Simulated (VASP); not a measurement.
# RuSe (P1) in VASP: single point with PBE

Aim: the single point of RuSe with PBE.

All numbers are computed with VASP 6.6.1; they aren't measurements. Logs are shortened: lines on timing, memory, paths and dates and some standing lists are left out, and cuts for length are marked.

## Step 1: The cell of the first run

The typed cell holds 2 atoms: a = 3.085 Å, b = 3.173 Å, c = 3.095 Å, α = 89.20°, β = 86.95°, γ = 90.10°.

## Step 2: Single point, PBE

Input file INCAR:

```
SYSTEM = RuSe
  ALGO = Normal
  EDIFF = 1E-6
  ENCUT = 500
  GGA = PE
  GGA_COMPAT = .False.
  ISIF = 2
  ISMEAR = -1
  LASPH = .True.
  LCHARG = .False.
  LREAL = .False.
  LWAVE = .False.
  NBANDS = 17
  NELM = 120
  PREC = Accurate
  SIGMA = 0.15
```

Input file KPOINTS:

```
k-points
0
Gamma
  3 3 3
  0 0 0
```

Input file POSCAR:

```
RuSe
1.0
    3.0842290000     -0.0029440000      0.0823520000
   -0.0029440000      3.1732660000      0.0219570000
    0.0823520000      0.0219570000      3.0942420000
Ru Se
1 1
Direct
    0.0416880000      0.3547560000      0.3674290000
    0.5636030000      0.8281230000      0.8302960000
```

Potentials or basis: VASP PAW PBE potentials, release 64 (Ru_pv, Se).

Run with:

```sh
$ cat potpaw_PBE.64/Ru_pv/POTCAR potpaw_PBE.64/Se/POTCAR > POTCAR
$ mpirun -np 1 vasp_std > vasp.out
```

OUTCAR:

```text
SYSTEM = RuSe
   EDIFF = 1E-6
   ENCUT = 500
   GGA = PE
   ISIF = 2
   ISMEAR = -1
   LASPH = .True.
   LREAL = .False.
   NELM = 120
   PREC = Accurate

 ion  position               nearest neighbor table
   1  0.042  0.355  0.367-   2 2.52   2 2.59   2 2.68   2 2.69   2 2.72   2 2.76   2 2.82   2 2.84

   2  0.564  0.828  0.830-   1 2.52   1 2.59   1 2.68   1 2.69   1 2.72   1 2.76   1 2.82   1 2.84

  LATTYP: Found a triclinic cell.
 ALAT       =     4.2524542273
 B/A-ratio  =     0.7255409428
 C/A-ratio  =     0.7462380920
 COS(alpha) =     0.0016968833
 COS(beta)  =     0.0114111025
 COS(gamma) =     0.6867653215

  Lattice vectors:

 A1 = (   3.0018770000,  -0.0249010000,  -3.0118900000)
 A2 = (   3.0842290000,  -0.0029440000,   0.0823520000)
 A3 = (   0.0029440000,  -3.1732660000,  -0.0219570000)

Analysis of symmetry for initial positions (statically):
=====================================================================
 Subroutine PRICEL returns:
 Original cell was already a primitive cell.

 Routine SETGRP: Setting up the symmetry group for a
 triclinic supercell.

 Subroutine GETGRP returns: Found  1 space group operations
 (whereof  1 operations were pure point group operations)
 out of a pool of  2 trial point group operations.

The static configuration has the point symmetry C_1 .

Analysis of symmetry for dynamics (positions and initial velocities):
=====================================================================
 Subroutine PRICEL returns:
 Original cell was already a primitive cell.

 Routine SETGRP: Setting up the symmetry group for a
 triclinic supercell.

 Subroutine GETGRP returns: Found  1 space group operations
 (whereof  1 operations were pure point group operations)
 out of a pool of  2 trial point group operations.

The dynamic configuration has the point symmetry C_1 .

 Subroutine INISYM returns: Found  1 space group operations
 (whereof  1 operations are pure point group operations),
 and found     1 'primitive' translations

----------------------------------------------------------------------------------------

                                     Primitive cell

  volume of cell :      30.2605

  direct lattice vectors                    reciprocal lattice vectors
     3.084229000 -0.002944000  0.082352000     0.324461126  0.000360788 -0.008637962
    -0.002944000  3.173266000  0.021957000     0.000360788  0.315148612 -0.002245923
     0.082352000  0.021957000  3.094242000    -0.008637962 -0.002245923  0.323426761

  length of vectors
     3.085329649  3.173343329  3.095415564     0.324576289  0.315156821  0.323549885

  position of ions in fractional coordinates (direct lattice)
     0.041688000  0.354756000  0.367429000
     0.563603000  0.828123000  0.830296000

  ion indices of the primitive-cell ions
   primitive index   ion index
                 1           1
                 2           2

----------------------------------------------------------------------------------------

 KPOINTS: k-points

Automatic generation of k-mesh.
 Grid dimensions read from file:
 generate k-points for:    3    3    3

 Generating k-lattice:

  Cartesian coordinates                     Fractional coordinates (reciprocal lattice)
     0.108153709  0.000120263 -0.002879321     0.333333333  0.000000000  0.000000000
     0.000120263  0.105049537 -0.000748641    -0.000000000  0.333333333  0.000000000
    -0.002879321 -0.000748641  0.107808920     0.000000000  0.000000000  0.333333333

  Length of vectors
     0.108192096  0.105052274  0.107849962

  Shift w.r.t. Gamma in fractional coordinates (k-lattice)
     0.000000000  0.000000000  0.000000000

 Subroutine IBZKPT returns following result:
 ===========================================

 Found     14 irreducible k-points:

 Following reciprocal coordinates:
            Coordinates               Weight
  0.000000  0.000000  0.000000      1.000000
  0.333333 -0.000000 -0.000000      2.000000
 -0.000000  0.333333 -0.000000      2.000000
  0.333333  0.333333 -0.000000      2.000000
 -0.333333  0.333333  0.000000      2.000000
 -0.000000  0.000000  0.333333      2.000000
  0.333333  0.000000  0.333333      2.000000
 -0.333333  0.000000  0.333333      2.000000
 -0.000000  0.333333  0.333333      2.000000
  0.333333  0.333333  0.333333      2.000000
 -0.333333  0.333333  0.333333      2.000000
 -0.000000 -0.333333  0.333333      2.000000
  0.333333 -0.333333  0.333333      2.000000
 -0.333333 -0.333333  0.333333      2.000000
   k-points           NKPTS =     14   k-points in BZ     NKDIM =     14   number of bands    NBANDS=     17
   number of dos      NEDOS =    301   number of ions     NIONS =      2
   total plane-waves  NPLWV =  13824
   dimension x,y,z NGX =    24 NGY =   24 NGZ =   24
   dimension x,y,z NGXF=    48 NGYF=   48 NGZF=   48
   ions per type =               1   1
   NGX,Y,Z   is equivalent  to a cutoff of  12.93, 12.57, 12.89 a.u.
   NGXF,Y,Z  is equivalent  to a cutoff of  25.86, 25.15, 25.78 a.u.
 SYSTEM =  RuSe
   PREC   = accura    normal or accurate (medium, high low for compatibility)
   ISTART =      0    job   : 0-new  1-cont  2-samecut
   ICHARG =      2    charge: 1-file 2-atom 10-const
   ISPIN  =      1    spin polarized calculation?
   LNONCOLLINEAR =      F non collinear calculations
   LSORBIT =      F    spin-orbit coupling
   LASPH  =      T    aspherical Exc in radial PAW
   ENCUT  =  500.0 eV  36.75 Ry    6.06 a.u.   5.63  5.79  5.64*2*pi/ulx,y,z
   NELM   =    120;   NELMIN=  2; NELMDL= -5     # of ELM steps
   EDIFF  = 0.1E-05   stopping-criterion for ELM
   LREAL  =      F    real-space projection
   EDIFFG = 0.1E-04   stopping-criterion for IOM
   NSW    =      0    number of steps for IOM
   IBRION =     -1    ionic relax: 0-MD 1-quasi-New 2-CG
   NFREE  =      0    steps in history (QN), initial steepest desc. (CG)
   ISIF   =      2    stress and relaxation
   ISYM   =      2    0-nonsym 1-usesym 2-fastsym
   POTIM  = 0.5000    time-step for ionic-motion
   TEBEG  =    0.0;   TEEND  =   0.0 temperature during run
   PSTRESS=    0.0 pullay stress
   NELECT =      20.0000    total number of electrons
   NUPDOWN=      -1.0000    fix difference up-down
   EMIN   =  10.00;   EMAX   =-10.00  energy-range for DOS
   EFERMI =   0.00;   METHOD = LEGACY
   ISMEAR =    -1;   SIGMA  =   0.15  broadening in eV -4-tet -1-fermi 0-gaus
   EFERMI_NEDOS =   21; number of points for ismear=-14 and -15
   IALGO  =     38    algorithm
   IMIX   =      4    mixing-type and parameters
     AMIX     =   0.40;   BMIX     =  1.00
     AMIX_MAG =   1.60;   BMIX_MAG =  1.00
  volume/ion in A,a.u.               =      15.13       102.10
  Fermi-wavevector in a.u.,A,eV,Ry     =   1.426021  2.694789 27.667934  2.033536
  Thomas-Fermi vector in A             =   2.546343
   LORBIT       =      0    0 simple, 1 ext, 2 COOP (PROOUT), +10 PAW based schemes
   GGA     = PE    functional components
   LHFCALC =     F    Hartree Fock is set to
   AEXX    =    0.0000 exact exchange contribution
   IVDW    =     0    specifies the selected vdW correction
   LEPSILON=     F    determine dielectric tensor
   LRPA    =     F    only Hartree local field effects (RPA)
 non-spin polarized calculation
  energy-cutoff  :      500.00
  volume of cell :       30.26
 maximum number of plane-waves:       773
 NGX is ok and might be reduce to    24
   NGX = 11   NGY = 11   NGZ = 11

 number of electron      20.0000000 magnetization

 Free energy of the ion-electron system (eV)
  ---------------------------------------------------
  ext. energy  EPLUGINS =         0.00000000
  ---------------------------------------------------
  free energy    TOTEN  =       -12.21501638 eV

  energy without entropy =      -12.01808563  energy(sigma->0) =      -12.11655101

 E-fermi :  10.4365     XC(G=0): -12.6817

 val. band max:       10.4207889459   @ k =  -0.3333   0.3333   0.0000
 cond. band min:      10.4731683616   @ k =  -0.0000   0.3333   0.3333
 fundamental gap:      0.0523794157
 Fermi energy:        10.4365048742

 k-point     1 :       0.0000    0.0000    0.0000
  band No.  band energies     occupation
      1     -31.9460      2.00000
      2     -31.9319      2.00000
      3     -31.8540      2.00000
      4      -6.1076      2.00000
      5       6.4644      2.00000
      6       6.5653      2.00000
[... 9 lines left out ...]
     16      22.3188      0.00000
     17      26.8613      0.00000

 k-point     2 :       0.3333   -0.0000   -0.0000
  band No.  band energies     occupation
      1     -32.0242      2.00000
      2     -31.9265      2.00000
      3     -31.8744      2.00000
      4      -4.8999      2.00000
      5       2.9714      2.00000
      6       6.6114      2.00000
[... 9 lines left out ...]
     16      21.0068      0.00000
     17      22.3611      0.00000

 k-point     3 :      -0.0000    0.3333   -0.0000
  band No.  band energies     occupation
      1     -32.0261      2.00000
      2     -31.9305      2.00000
      3     -31.8466      2.00000
      4      -5.0296      2.00000
      5       2.8874      2.00000
      6       6.6788      2.00000
[... 9 lines left out ...]
     16      21.2963      0.00000
     17      21.7864      0.00000

 k-point     4 :       0.3333    0.3333   -0.0000
  band No.  band energies     occupation
      1     -32.0177      2.00000
      2     -32.0056      2.00000
      3     -31.8673      2.00000
      4      -4.2515      2.00000
      5       3.7053      2.00000
      6       4.5791      2.00000
[... 9 lines left out ...]
     16      22.3671      0.00000
     17      22.7638      0.00000
[... 143 lines left out ...]
      1     -32.0167      2.00000
      2     -32.0042      2.00000
      3     -31.8670      2.00000
      4      -4.2530      2.00000
      5       3.6880      2.00000
      6       4.5455      2.00000
[... 9 lines left out ...]
     16      22.3411      0.00000
     17      23.3305      0.00000

 k-point    13 :       0.3333   -0.3333    0.3333
  band No.  band energies     occupation
      1     -32.0227      2.00000
      2     -31.9956      2.00000
      3     -31.9494      2.00000
      4      -3.4040      2.00000
      5       3.8628      2.00000
      6       3.9366      2.00000
[... 9 lines left out ...]
     16      22.3180      0.00000
     17      24.0165      0.00000

 k-point    14 :      -0.3333   -0.3333    0.3333
  band No.  band energies     occupation
      1     -32.0254      2.00000
      2     -31.9963      2.00000
      3     -31.9476      2.00000
      4      -3.3883      2.00000
      5       3.9140      2.00000
      6       3.9351      2.00000
[... 9 lines left out ...]
     16      22.3183      0.00000
     17      24.8183      0.00000

------------------------ aborting loop because EDIFF is reached ----------------------------------------

  FORCE on cell =-STRESS in cart. coord.  units (eV):
  Direction    XX          YY          ZZ          XY          YZ          ZX
  --------------------------------------------------------------------------------------
  -------------------------------------------------------------------------------------
  Total        0.8606312     -0.0968723      0.9092895     -0.1008627      0.0003431     -1.1094553
  in kB       45.5670480     -5.1290090     48.1433181     -5.3402858      0.0181636    -58.7413130
  external PRESSURE =      29.5271190 kB  Pullay stress =       0.0000000 kB

 VOLUME and BASIS-vectors are now :
 -----------------------------------------------------------------------------
  energy-cutoff  :      500.00
  volume of cell :       30.26
      direct lattice vectors                 reciprocal lattice vectors
     3.084229000 -0.002944000  0.082352000     0.324461126  0.000360788 -0.008637962
    -0.002944000  3.173266000  0.021957000     0.000360788  0.315148612 -0.002245923
     0.082352000  0.021957000  3.094242000    -0.008637962 -0.002245923  0.323426761

 POSITION                                       TOTAL-FORCE (eV/Angst)
 -----------------------------------------------------------------------------------
      0.15779      1.13368      1.14814         0.168035      0.071087     -0.087863
      1.80422      2.64443      2.63373        -0.168035     -0.071087      0.087863
 -----------------------------------------------------------------------------------
    total drift:                               -0.000123      0.000107      0.000028

  FREE ENERGIE OF THE ION-ELECTRON SYSTEM (eV)
  ---------------------------------------------------
  free  energy   TOTEN  =       -12.2150163762 eV

  energy  without entropy=      -12.0180856349  energy(sigma->0) =      -12.11655101
```

It used 11 s of CPU time on 1 thread of Intel Xeon 8259CL (shared host).

Results:

```yaml
Free_energy: -12.2150 eV
Pressure: 3.0 GPa
Largest_force: 0.203 eV/Å
Band_gap_on_the_k_mesh: zero (bands 10 and 11 overlap by 0.49 eV)
```

Forces in eV/Å, atoms in the order of the input:
```
Ru   0.168  0.071 -0.088
Se  -0.168 -0.071  0.088
```

Caveat: the k points lie up to 0.68 Å⁻¹ apart.
